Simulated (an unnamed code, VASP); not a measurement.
# One calculation of TaF4, two programs

INCAR

```
SYSTEM = TaF4
PREC = Accurate
ENCUT = 700
EDIFF = 1E-7
ISMEAR = 0
SIGMA = 0.1
LREAL = .FALSE.
LASPH = .TRUE.
NELM = 200
ALGO = Normal
ISIF = 3
LWAVE = .FALSE.
LCHARG = .FALSE.
ISPIN = 2
MAGMOM = 0.55 0 0 0 0
LORBIT = 11
LMAXMIX = 4
GGA = PE
IBRION = 2
NSW = 90
EDIFFG = -0.04
GGA_COMPAT = .FALSE.
NELMIN = 4
```

KPOINTS

```
regular mesh
0
G
  6 6 4
  0 0 0
```

The input POSCAR:

```
TaF4
1.0
    3.5523879593      0.0000000000      0.0000000000
    0.0000000000      3.5523879593      0.0000000000
    0.0000000000      0.0000000000      6.2297971312
Ta F
1 4
Direct
    0.0000000000      0.0000000000      0.0000000000
    0.5000000000      0.0000000000      0.1823204100
    0.0000000000      0.5000000000      0.8176795900
    0.5000000000      0.0000000000      0.8176795900
    0.0000000000      0.5000000000      0.1823204100
```

Input for the unnamed code:

```yaml
crystal:
  lattice:
    - [3.5523879593, 0.0, 0.0]
    - [0.0, 3.5523879593, 0.0]
    - [0.0, 0.0, 6.2297971312]
  atoms:
    - { symbol: Ta, position: [0.0, 0.0, 0.0], spin: 0.55 }
    - { symbol: F, position: [0.5, 0.0, 0.18232041] }
    - { symbol: F, position: [0.0, 0.5, 0.81767959] }
    - { symbol: F, position: [0.5, 0.0, 0.81767959] }
    - { symbol: F, position: [0.0, 0.5, 0.18232041] }
basis:
  ecutwfc: 420
kpoints:
  mp_grid: { grid: [6, 6, 4] }
hamiltonian:
  xc: pbe
scf:
  occupations: { method: gaussian, width: 0.1 }
  lower_state_search: "off"
output:
  forces: true
  stress: true
  eigenvalues: true
  populations: true
magnetization:
  spin_polarized: true
relax:
  adjacent_minimum: "off"
  f_tol: 0.04
  max_steps: 70
  cell: { stress_tol: 0.4 }
```

Change from the starting cell: ordered vacancies on the cation sites of fluorite (P4/mmm, No. 123).

Alike in both runs: task relaxation of cell and atoms; functional PBE; k mesh 6 × 6 × 4; occupations gaussian, width 0.1 eV; collinear spin.

|  | VASP | unnamed code |
| --- | --- | --- |
| version | VASP 6.6.1 | unnamed code |
| potentials or method | VASP PAW PBE potentials, release 64 (Ta_sv_GW, F) | scalar-relativistic, plane waves, PAW |
| plane-wave cutoff (eV) | 700 | 420 |
| valence electrons in the cell | 41 | 41 |

```tsv
	VASP	unnamed code	unnamed code less VASP
gap on the k mesh at the Fermi level, each at its own relaxed structure (eV)	none	none	-
net moment per atom (μB)	0.20	0.20	0.000
size of the moment on the site where the two differ most (μB)	0.82	0.50	-0.320
relaxed volume (Å³/atom)	14.36	15.74	+1.373
relaxed length of the cell vector where the two differ most in proportion (Å)	5.690	6.220	+0.5300
```

Site moments also hang on the region over which each program counts them. A gap of «none» marks a metal or a gap that the smearing closes. One of these differences is far larger than is usual between the two programs; its cause wasn't traced.

Neither program's run includes spin-orbit coupling.

Time and hardware:

- unnamed code: 17 s of wall time on 1 thread of an Intel Xeon Platinum 8488C (Sapphire Rapids), started by `dft run input.yaml --threads 1 --pin off --max-ram 2048MiB --backend cpu --events-out ev --progress --plain --runs-dir out`.

Each run was timed once on a host shared with other jobs, which can slow it. The unnamed code's time covers its whole relaxation, of 3 steps. The unnamed code was a development build.
